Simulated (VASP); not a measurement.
# ZnO in VASP: further runs

Aim: see how the results for ZnO move with the level of theory and the settings. Levels: PBE, HSE06. Tasks: single point.

Program: VASP 6.6.1. These are calculated values, not measurements. Logs are shortened: lines on timing, memory, paths and dates and some standing lists are left out, and cuts for length are marked.

### 1 The cell of the first run

Symmetry: Immm, No. 71, orthorhombic system. The conventional cell has a = 2.971 Å, b = 3.065 Å, c = 4.268 Å, α = 90.00°, β = 90.00°, γ = 90.00°. Within 2.8 Å of Zn (site symmetry mmm) lie 6 O at 2.13 Å. O (site symmetry mmm) has 6 Zn at 2.13 Å within 2.8 Å.

### 2 Single point, PBE (shear xy strain -3.1%)

Input file INCAR:

```
ALGO = Normal
EDIFF = 1E-6
ENCUT = 1340
GGA = PE
GGA_COMPAT = F
ISIF = 2
ISMEAR = -1
LASPH = T
LCHARG = F
LREAL = F
LWAVE = F
NBANDS = 16
NELM = 120
PREC = Accurate
SIGMA = 0.02
```

Input file KPOINTS:

```
k-points
0
Gamma
  10 10 10
```

Input file POSCAR:

```
ZnO
1.0
   -0.0331801297      2.1337703963      2.1337703963
    2.1337703963     -0.0331801297      2.1337703963
    2.1005902667      2.1005902667      0.0000000000
Zn O
1 1
Direct
    0.0000000000      0.0000000000      0.0000000000
    0.5000000000      0.5000000000      0.5000000000
```

Potentials or basis: VASP PAW PBE potentials, release 64 (Zn, O_h).

Command:

```console
> cat potpaw_PBE.64/Zn/POTCAR potpaw_PBE.64/O_h/POTCAR > POTCAR
> mpirun -np 1 vasp_std > vasp.out
```

OUTCAR:

```text
EDIFF = 1E-6
   ENCUT = 1340
   GGA = PE
   ISIF = 2
   ISMEAR = -1
   LASPH = T
   LREAL = F
   NELM = 120
   PREC = Accurate

 ion  position               nearest neighbor table
   1  0.000  0.000  0.000-   2 2.13   2 2.13   2 2.13   2 2.13   2 2.13   2 2.13
   2  0.500  0.500  0.500-   1 2.13   1 2.13   1 2.13   1 2.13   1 2.13   1 2.13

  LATTYP: Found a body centered orthorhombic cell.
 ALAT       =     2.9706832442
 B/A-ratio  =     1.0315912438
 C/A-ratio  =     1.4365519451

  Lattice vectors:

 A1 = (   0.0331801297,  -2.1337703963,  -2.1337703963)
 A2 = (  -0.0331801296,   2.1337703964,  -2.1337703963)
 A3 = (   2.1337703963,  -0.0331801297,   2.1337703963)

Analysis of symmetry for initial positions (statically):
=====================================================================
 Subroutine PRICEL returns:
 Original cell was already a primitive cell.

 Routine SETGRP: Setting up the symmetry group for a
 body centered orthorhombic supercell.

 Subroutine GETGRP returns: Found  8 space group operations
 (whereof  8 operations were pure point group operations)
 out of a pool of  8 trial point group operations.

The static configuration has the point symmetry D_2h.

Analysis of symmetry for dynamics (positions and initial velocities):
=====================================================================
 Subroutine PRICEL returns:
 Original cell was already a primitive cell.

 Routine SETGRP: Setting up the symmetry group for a
 body centered orthorhombic supercell.

 Subroutine GETGRP returns: Found  8 space group operations
 (whereof  8 operations were pure point group operations)
 out of a pool of  8 trial point group operations.

The dynamic configuration has the point symmetry D_2h.

 Subroutine INISYM returns: Found  8 space group operations
 (whereof  8 operations are pure point group operations),
 and found     1 'primitive' translations

----------------------------------------------------------------------------------------

                                     Primitive cell

  volume of cell :      19.4253

  direct lattice vectors                    reciprocal lattice vectors
    -0.033180130  2.133770396  2.133770396    -0.230739001  0.230739001  0.234326993
     2.133770396 -0.033180130  2.133770396     0.230739001 -0.230739001  0.234326993
     2.100590267  2.100590267  0.000000000     0.238028333  0.238028333 -0.234326993

  length of vectors
     3.017789444  3.017789444  2.970683244     0.401733883  0.401733883  0.410151331

  position of ions in fractional coordinates (direct lattice)
     0.000000000  0.000000000  0.000000000
     0.500000000  0.500000000  0.500000000

  ion indices of the primitive-cell ions
   primitive index   ion index
                 1           1
                 2           2

----------------------------------------------------------------------------------------

 KPOINTS: k-points

Automatic generation of k-mesh.
 Grid dimensions read from file:
 generate k-points for:   10   10   10

 Generating k-lattice:

  Cartesian coordinates                     Fractional coordinates (reciprocal lattice)
    -0.023073900  0.023073900  0.023432699     0.100000000 -0.000000000  0.000000000
     0.023073900 -0.023073900  0.023432699    -0.000000000  0.100000000  0.000000000
     0.023802833  0.023802833 -0.023432699    -0.000000000 -0.000000000  0.100000000

  Length of vectors
     0.040173388  0.040173388  0.041015133

  Shift w.r.t. Gamma in fractional coordinates (k-lattice)
     0.000000000  0.000000000  0.000000000

 Subroutine IBZKPT returns following result:
 ===========================================

 Found    171 irreducible k-points:

 Following reciprocal coordinates:
            Coordinates               Weight
  0.000000  0.000000  0.000000      1.000000
  0.100000 -0.000000  0.000000      4.000000
  0.200000 -0.000000  0.000000      4.000000
  0.300000 -0.000000  0.000000      4.000000
  0.400000 -0.000000  0.000000      4.000000
  0.500000 -0.000000  0.000000      2.000000
[... 16 lines left out ...]
  0.300000  0.300000  0.000000      2.000000
  0.400000  0.300000  0.000000      4.000000
 [... further k-points ...]
   k-points           NKPTS =    171   k-points in BZ     NKDIM =    171   number of bands    NBANDS=     16
   number of dos      NEDOS =    301   number of ions     NIONS =      2
   total plane-waves  NPLWV =  46656
   dimension x,y,z NGX =    36 NGY =   36 NGZ =   36
   dimension x,y,z NGXF=    72 NGYF=   72 NGZF=   72
   ions per type =               1   1
   NGX,Y,Z   is equivalent  to a cutoff of  19.83, 19.83, 20.15 a.u.
   NGXF,Y,Z  is equivalent  to a cutoff of  39.66, 39.66, 40.29 a.u.
 SYSTEM =  unknown system
   PREC   = accura    normal or accurate (medium, high low for compatibility)
   ISTART =      0    job   : 0-new  1-cont  2-samecut
   ICHARG =      2    charge: 1-file 2-atom 10-const
   ISPIN  =      1    spin polarized calculation?
   LNONCOLLINEAR =      F non collinear calculations
   LSORBIT =      F    spin-orbit coupling
   LASPH  =      T    aspherical Exc in radial PAW
   ENCUT  = 1340.0 eV  98.49 Ry    9.92 a.u.   9.01  9.01  8.87*2*pi/ulx,y,z
   NELM   =    120;   NELMIN=  2; NELMDL= -5     # of ELM steps
   EDIFF  = 0.1E-05   stopping-criterion for ELM
   LREAL  =      F    real-space projection
   EDIFFG = 0.1E-04   stopping-criterion for IOM
   NSW    =      0    number of steps for IOM
   IBRION =     -1    ionic relax: 0-MD 1-quasi-New 2-CG
   NFREE  =      0    steps in history (QN), initial steepest desc. (CG)
   ISIF   =      2    stress and relaxation
   ISYM   =      2    0-nonsym 1-usesym 2-fastsym
   POTIM  = 0.5000    time-step for ionic-motion
   TEBEG  =    0.0;   TEEND  =   0.0 temperature during run
   PSTRESS=    0.0 pullay stress
   NELECT =      18.0000    total number of electrons
   NUPDOWN=      -1.0000    fix difference up-down
   EMIN   =  10.00;   EMAX   =-10.00  energy-range for DOS
   EFERMI =   0.00;   METHOD = LEGACY
   ISMEAR =    -1;   SIGMA  =   0.02  broadening in eV -4-tet -1-fermi 0-gaus
   EFERMI_NEDOS =   21; number of points for ismear=-14 and -15
   IALGO  =     38    algorithm
   IMIX   =      4    mixing-type and parameters
     AMIX     =   0.40;   BMIX     =  1.00
     AMIX_MAG =   1.60;   BMIX_MAG =  1.00
  volume/ion in A,a.u.               =       9.71        65.54
  Fermi-wavevector in a.u.,A,eV,Ry     =   1.596037  3.016073 34.658590  2.547335
  Thomas-Fermi vector in A             =   2.693862
   LORBIT       =      0    0 simple, 1 ext, 2 COOP (PROOUT), +10 PAW based schemes
   GGA     = PE    functional components
   LHFCALC =     F    Hartree Fock is set to
   AEXX    =    0.0000 exact exchange contribution
   IVDW    =     0    specifies the selected vdW correction
   LEPSILON=     F    determine dielectric tensor
   LRPA    =     F    only Hartree local field effects (RPA)
 non-spin polarized calculation
  energy-cutoff  :     1340.00
  volume of cell :       19.43
 maximum number of plane-waves:      2189
   NGX = 17   NGY = 17   NGZ = 17

 number of electron      18.0000001 magnetization

 Free energy of the ion-electron system (eV)
  ---------------------------------------------------
  ext. energy  EPLUGINS =         0.00000000
  ---------------------------------------------------
  free energy    TOTEN  =        -8.60710405 eV

  energy without entropy =       -8.60710405  energy(sigma->0) =       -8.60710405

 E-fermi :   3.7174     XC(G=0): -12.3497

 val. band max:        3.2433837556   @ k =   0.5000  -0.0000   0.0000
 cond. band min:       4.1352102992   @ k =   0.0000   0.0000   0.0000
 fundamental gap:      0.8918265437
 Fermi energy:         3.7173972470

 k-point     1 :       0.0000    0.0000    0.0000
  band No.  band energies     occupation
      1     -15.4521      2.00000
      2      -1.6757      2.00000
      3      -1.6648      2.00000
      4      -1.6325      2.00000
      5      -1.4341      2.00000
      6      -1.4298      2.00000
[... 8 lines left out ...]
     15      22.5616      0.00000
     16      22.8676      0.00000

 k-point     2 :       0.1000   -0.0000    0.0000
  band No.  band energies     occupation
      1     -15.3427      2.00000
      2      -1.7613      2.00000
      3      -1.7033      2.00000
      4      -1.6492      2.00000
      5      -1.5157      2.00000
      6      -1.5083      2.00000
[... 8 lines left out ...]
     15      22.7930      0.00000
     16      23.1860      0.00000

 k-point     3 :       0.2000   -0.0000    0.0000
  band No.  band energies     occupation
      1     -15.0403      2.00000
      2      -2.1990      2.00000
      3      -1.9793      2.00000
      4      -1.9112      2.00000
      5      -1.4758      2.00000
      6      -1.4675      2.00000
[... 8 lines left out ...]
     15      23.4581      0.00000
     16      24.0515      0.00000

 k-point     4 :       0.3000   -0.0000    0.0000
  band No.  band energies     occupation
      1     -14.6277      2.00000
      2      -3.1046      2.00000
      3      -2.3157      2.00000
      4      -2.2297      2.00000
      5      -1.3699      2.00000
      6      -1.3537      2.00000
[... 8 lines left out ...]
     15      24.8140      0.00000
     16      25.4694      0.00000

 k-point     5 :       0.4000   -0.0000    0.0000
  band No.  band energies     occupation
      1     -14.2529      2.00000
      2      -3.9473      2.00000
      3      -2.5560      2.00000
      4      -2.4589      2.00000
      5      -1.2785      2.00000
      6      -1.2571      2.00000
[... 8 lines left out ...]
     15      26.5284      0.00000
     16      27.2099      0.00000

 k-point     6 :       0.5000   -0.0000    0.0000
  band No.  band energies     occupation
      1     -14.0974      2.00000
      2      -4.2782      2.00000
      3      -2.6418      2.00000
      4      -2.5410      2.00000
      5      -1.2430      2.00000
      6      -1.2196      2.00000
[... 8 lines left out ...]
     15      27.6906      0.00000
     16      28.3291      0.00000

 k-point     7 :       0.1000    0.1000    0.0000
  band No.  band energies     occupation
      1     -15.3044      2.00000
      2      -1.8021      2.00000
      3      -1.6963      2.00000
      4      -1.6795      2.00000
      5      -1.6331      2.00000
      6      -1.4146      2.00000
[... 8 lines left out ...]
     15      24.6000      0.00000
     16      24.7340      0.00000

 k-point     8 :       0.2000    0.1000    0.0000
  band No.  band energies     occupation
      1     -15.0682      2.00000
      2      -2.2350      2.00000
      3      -1.8809      2.00000
      4      -1.7200      2.00000
      5      -1.5947      2.00000
      6      -1.4005      2.00000
[... 8 lines left out ...]
     15      24.5803      0.00000
     16      26.0680      0.00000

 k-point     9 :       0.3000    0.1000    0.0000
  band No.  band energies     occupation
      1     -14.6967      2.00000
      2      -2.8730      2.00000
      3      -2.2317      2.00000
      4      -1.9964      2.00000
      5      -1.4828      2.00000
      6      -1.3157      2.00000
[... 8 lines left out ...]
     15      24.7585      0.00000
     16      26.8897      0.00000
[... 172 lines left out ...]
 k-point    19 :       0.5000    0.2000    0.0000
  band No.  band energies     occupation
      1     -14.0526      2.00000
      2      -3.5696      2.00000
      3      -2.5537      2.00000
      4      -2.2343      2.00000
      5      -1.3400      2.00000
      6      -1.1886      2.00000
[... 8 lines left out ...]
     15      27.9828      0.00000
     16      29.1042      0.00000

 k-point    20 :      -0.4000    0.2000    0.0000
  band No.  band energies     occupation
      1     -14.0161      2.00000
      2      -3.6819      2.00000
      3      -2.5216      2.00000
      4      -2.3888      2.00000
      5      -1.2472      2.00000
      6      -1.2414      2.00000
[... 8 lines left out ...]
     15      27.1969      0.00000
     16      27.2326      0.00000

 k-point    21 :      -0.3000    0.2000    0.0000
  band No.  band energies     occupation
      1     -14.2061      2.00000
      2      -3.4977      2.00000
      3      -2.4115      2.00000
      4      -2.3340      2.00000
      5      -1.3376      2.00000
      6      -1.2067      2.00000
[... 8 lines left out ...]
     15      25.3614      0.00000
     16      26.5545      0.00000

 k-point    22 :      -0.2000    0.2000    0.0000
  band No.  band energies     occupation
      1     -14.5264      2.00000
      2      -3.0929      2.00000
      3      -2.3116      2.00000
      4      -2.1397      2.00000
      5      -1.4342      2.00000
      6      -1.2375      2.00000
[... 8 lines left out ...]
     15      25.5607      0.00000
     16      26.3042      0.00000

 k-point    23 :       0.3000    0.3000    0.0000
  band No.  band energies     occupation
      1     -14.4440      2.00000
      2      -3.0075      2.00000
      3      -1.9465      2.00000
      4      -1.5184      2.00000
      5      -1.4705      2.00000
      6      -1.2997      2.00000
[... 8 lines left out ...]
     15      30.4771      0.00000
     16      31.7166      0.00000

 k-point    24 :       0.4000    0.3000    0.0000
  band No.  band energies     occupation
      1     -14.2068      2.00000
      2      -3.0256      2.00000
      3      -2.0931      2.00000
      4      -1.5896      2.00000
      5      -1.4195      2.00000
      6      -1.1976      2.00000
[... 8 lines left out ...]
     15      30.9481      0.00000
     16      31.3036      0.00000

 [... further k-points ...]

------------------------ aborting loop because EDIFF is reached ----------------------------------------

  FORCE on cell =-STRESS in cart. coord.  units (eV):
  Direction    XX          YY          ZZ          XY          YZ          ZX
  --------------------------------------------------------------------------------------
  -------------------------------------------------------------------------------------
  Total        1.0933207      1.0933207      1.0766301      0.3111987     -0.0000000     -0.0000000
  in kB       90.1758282     90.1758282     88.7992062     25.6673067     -0.0000000     -0.0000000
  external PRESSURE =      89.7169542 kB  Pullay stress =       0.0000000 kB

 VOLUME and BASIS-vectors are now :
 -----------------------------------------------------------------------------
  energy-cutoff  :     1340.00
  volume of cell :       19.43
      direct lattice vectors                 reciprocal lattice vectors
    -0.033180130  2.133770396  2.133770396    -0.230739001  0.230739001  0.234326993
     2.133770396 -0.033180130  2.133770396     0.230739001 -0.230739001  0.234326993
     2.100590267  2.100590267  0.000000000     0.238028333  0.238028333 -0.234326993

 POSITION                                       TOTAL-FORCE (eV/Angst)
 -----------------------------------------------------------------------------------
      0.00000      0.00000      0.00000         0.000000      0.000000     -0.000000
      2.10059      2.10059      2.13377        -0.000000     -0.000000      0.000000
 -----------------------------------------------------------------------------------
    total drift:                                0.000000      0.000000      0.000000

  FREE ENERGIE OF THE ION-ELECTRON SYSTEM (eV)
  ---------------------------------------------------
  free  energy   TOTEN  =        -8.6071040477 eV

  energy  without entropy=       -8.6071040477  energy(sigma->0) =       -8.60710405
```

It took 2.3 min on 1 thread of Intel Xeon Platinum 8488C (Sapphire Rapids), shared host; peak memory 0.36 GiB.

Results:

- Free energy: -8.6071 eV
- Pressure: 9.0 GPa
- Band gap on the k mesh: 0.89 eV (least direct gap 2.19 eV)

Stress tensor (GPa, compression positive):
```
9.02 2.57 0.00
2.57 9.02 0.00
0.00 0.00 8.88
```

Caveat: the cell differs from its parent crystal (shear xy strain -3.1%); the cell stands under pressure; the structure was generated, so it needn't be the stable form of ZnO.

(Continued in part 2 of 2.)
